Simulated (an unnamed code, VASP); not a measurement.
# Sb in VASP and in the unnamed code

POSCAR

```
Sb
1.0
    3.1014456505      0.0000000000      0.0000000000
    0.0000000000      4.3183391477      0.0000000000
   -0.0386538176      0.0000000000      4.3762816325
Sb
2
Direct
    0.0113890000      0.2500000000      0.2411660000
    0.9886110000      0.7500000000      0.7588340000
```

INCAR.step1

```
PREC     = Accurate       # precision mode
ENCUT    = 400            # plane-wave cutoff, eV
EDIFF    = 1E-5           # SCF threshold, eV
ISMEAR   = -1             # smearing method
SIGMA    = 0.05           # smearing width, eV
LREAL    = F              # projectors in reciprocal space
LASPH    = T              # aspherical terms in the spheres
NELM     = 120            # most SCF steps
ALGO     = Normal         # electronic algorithm
ISIF     = 2              # what is computed and relaxed
LWAVE    = T              # write WAVECAR
LCHARG   = F              # write CHGCAR
GGA      = PE             # functional
NBANDS   = 22             # bands
GGA_COMPAT= F
```

Contents of INCAR.step2:

```
PREC     = Accurate       # precision mode
ENCUT    = 400            # plane-wave cutoff, eV
EDIFF    = 1E-6           # SCF threshold, eV
ISMEAR   = -1             # smearing method
SIGMA    = 0.05           # smearing width, eV
LREAL    = F              # projectors in reciprocal space
LASPH    = T              # aspherical terms in the spheres
NELM     = 120            # most SCF steps
ALGO     = Normal         # electronic algorithm
ISIF     = 2              # what is computed and relaxed
LWAVE    = F              # write WAVECAR
LCHARG   = F              # write CHGCAR
GGA      = PE             # functional
LHFCALC  = T              # exact exchange
HFSCREEN = 0.2079         # screening, 1/A
PRECFOCK = Normal       
ISTART   = 1            
NBANDS   = 22             # bands
GGA_COMPAT= F
```

The input KPOINTS:

```
Automatic mesh
0
Gamma
  6 4 4
```

Contents of input:

```
crystal:
  lattice:
    - [3.1014456505, 0.0, 0.0]
    - [0.0, 4.3183391477, 0.0]
    - [-0.0386538176, 0.0, 4.3762816325]
  atoms:
    - { symbol: Sb, position: [0.011389, 0.25, 0.241166] }
    - { symbol: Sb, position: [0.988611, 0.75, 0.758834] }
hamiltonian:
  xc: hse06
  pseudopotentials: { kind: paw }
kpoints:
  mp_grid: { grid: [6, 4, 4] }
scf:
  occupations: { method: fermi_dirac, width: 0.05 }
output:
  forces: true
  stress: true
  eigenvalues: true
  write_density: true
  write_potential: true
  elf: true
  volumetric_format: npy
```

Alike in both runs: task single point; functional HSE06; k mesh 6 × 4 × 4; occupations fermi-dirac, width 0.05 eV; no spin polarisation.

```csv
,VASP,unnamed code
version,VASP 6.6.1,unnamed code
potentials or method,"VASP PAW PBE potentials, release 64 (Sb_d_GW)",unnamed-code PAW
plane-wave cutoff (eV),400,420
valence electrons in the cell,30,30
```

```csv
,VASP,unnamed code,unnamed code less VASP
gap on the k mesh at the Fermi level (eV),none,none,-
rms of the force components (eV/Å),0.023,0.023,-0.0002
```

Atom by atom the forces differ by 0.000 eV/Å (rms over components). A gap of «none» marks a metal or a gap that the smearing closes.

The k mesh is coarse, so the values compare programs but aren't converged. Neither program's run includes spin-orbit coupling.

Time and hardware:

|  | VASP | unnamed code |
| --- | --- | --- |
| wall time | not given | 20 s |
| run on | 1 core | 2 threads |
| processor | Intel Xeon 6975P-C (Granite Rapids) | AMD EPYC 7R13 (Zen 3) |
| GPUs | none | 1 NVIDIA H100 GPU |
| launch command | `mpirun -np 1 vasp_std > vasp.out` | not recorded |

Each run was timed once on a shared host, so it is rough. A time includes anything else that the run computed. The unnamed code was a development build.
